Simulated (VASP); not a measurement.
**MnB6: single point with PBE**

The system is MnB6.

```
Mn B
1.0
     2.95461   -2.44253    0.00117
     2.95461    2.44253    0.00117
    -0.03267    0.00000    3.60403
Mn B
1 6
Cartesian
  0.0000 0.0000 0.0000
  1.5694 -0.9432 2.7137
  4.3071 -0.9432 0.8927
  4.3071 0.9432 0.8927
  1.5694 0.9432 2.7137
  2.9383 1.4000 1.8032
  2.9383 -1.4000 1.8032
```

```yaml
Program: VASP 6.6.1
Task: single point
Functional: PBE
Potentials_or_basis: VASP PAW PBE potentials, release 64 (Mn_pv, B)
Cutoff: 520 eV
k_mesh: 8 × 8 × 8
Occupations: gaussian, width 0.1 eV
Spin: no spin polarisation
Dipole_correction: no
Further_INCAR_settings: ALGO = Normal; EDIFF = 1e-06; NBANDS = 24
```

- Pressure: 0.0 GPa
- Band gap on the k mesh: zero (an odd number of electrons rules out a gap without spin polarisation)

Stress tensor (GPa, compression positive):
```
 0.05  0.00 -0.07
 0.00  0.03  0.00
-0.07  0.00 -0.05
```

Levels at points of the mesh, in eV from the Fermi level:
```
           k point  band 13  band 14  band 15  band 16  band 17  band 18
(0.00, 0.00, 0.00)    -3.40    -3.37    -1.38     0.70     2.78     3.14
(0.50, 0.00, 0.00)    -2.82    -2.39    -2.26     0.11     1.96     2.63
(0.50, 0.50, 0.00)    -3.26    -2.61    -0.68    -0.16     0.93     3.57
(0.00, 0.00, 0.50)    -3.32    -2.66    -1.20     0.43     1.13     1.77
(0.50, 0.00, 0.50)    -2.20    -2.05    -1.42    -0.50     0.58     1.91
(0.50, 0.50, 0.50)    -1.64    -1.41    -0.85    -0.71     0.86     3.38
```

It took 4.6 min on 1 thread of Intel Xeon 8259CL (shared host), peak memory 0.28 GiB.

Caveat: the run has no spin polarisation. Spin polarisation is off, so any magnetic state and its effect on volume and gap are missing.
